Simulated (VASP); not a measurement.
Runs of VASP 6.6.1 on CdSe. The structure is that of space group P6_3mc (No. 186), or close to it. The cells are those of the table. 

```csv
task,level,cell,cutoff (eV),gap on the mesh (eV),pressure (GPa),relaxed volume (Å³/atom),largest force (eV/Å)
relaxation of cell and atoms,RPBE+D3(BJ),"relaxed from a = 4.300, b = 4.300, c = 7.020 Å, angles 90.0, 90.0, 120.0°, 4 atoms",600,1.00,0.0,26.37,-
single point,PBE,"a = 4.386, b = 4.386, c = 7.020 Å, angles 90.0, 90.0, 120.0°, 4 atoms",500,(b),1.1,-,0.14
single point,PBE,"a = 4.472, b = 4.472, c = 7.020 Å, angles 90.0, 90.0, 120.0°, 4 atoms",500,(c),-0.7,-,0.03
relaxation of cell and atoms,revPBE+D4,"relaxed from a = 4.300, b = 4.300, c = 7.020 Å, angles 90.0, 90.0, 120.0°, 4 atoms",600,0.75,0.0,(a),-
relaxation of cell and atoms,revPBE+D3(BJ),"relaxed from a = 4.300, b = 4.300, c = 7.020 Å, angles 90.0, 90.0, 120.0°, 4 atoms",600,0.77,0.0,28.40,-
```

Alike in all rows: potentials or basis VASP PAW PBE potentials, release 64 (Cd, Se); no spin polarisation; k mesh 7 × 7 × 4; smearing fermi-dirac 0.05 eV.

**Question.** Estimate the missing entries.

**Answer.** (a) 28.65; (b) 0.57; (c) 0.45.

Caveats: semilocal functionals underestimate gaps, and a narrow one can read as zero (at least some runs); the PAW data sets were made with another functional, which shifts forces and pressure a little (at least some runs); the dispersion term is far too large for a dense solid, which distorts pressure and volume (at least some runs).

A k mesh can miss the band edges, and the runs leave out spin-orbit coupling on Cd, Se.

Wall times with 4 atoms in the input: PBE single point (2 runs), 36 to 40 s each; RPBE+D3(BJ) cell relaxation, 2.5 min; revPBE+D3(BJ) cell relaxation, 3.3 min; revPBE+D4 cell relaxation, 3.6 min. They ran on one MPI rank of Intel Xeon Platinum 8488C (Sapphire Rapids) or Intel Xeon Platinum 8559C (Emerald Rapids). Launch command: `mpirun -np 1 vasp_std > vasp.out`. Each time covers all that its run computed. The hosts were shared, so the times are rough.
